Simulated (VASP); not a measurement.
Crystal: Ir.

```xyz
2
Lattice="2.5321 0.0000 0.0000 -1.2660 2.1929 0.0000 0.0000 0.0000 4.1055" Properties=species:S:1:pos:R:3 pbc="T T T"
Ir    1.2660    0.7310    3.0791
Ir    0.0000    1.4619    1.0264
```

This isn't the form of Ir at room conditions, which is fcc.

Program: VASP 6.6.1. Alike in all runs: task single point; level LDA; potentials or basis VASP PAW LDA potentials, release 64 (Ir); spin collinear; cell as given; k mesh 21 × 21 × 12; cutoff (eV) 520; smearing gaussian 0.15 eV.

Problem. Order these runs on this cell by their pressure, lowest first.
A. fixed moment (μB) 0.4
B. fixed moment (μB) 1.4
C. fixed moment (μB) 1.2

Solution. A (137.1 GPa), C (141.8 GPa), B (143.6 GPa).

Caveats: the cell stands under pressure; the total moment is fixed, so each spin has its own Fermi level and the state may be an excited one.

Run times: 3 timed runs behind this (LDA single point; inputs of 2 atoms) needed 3.3 to 5.8 min of wall time each, on one MPI rank of AMD EPYC 7R13 or Intel Xeon 8481C. Launch command: `mpirun -np 1 vasp_std > vasp.out`. The hosts were shared, so the times are rough.
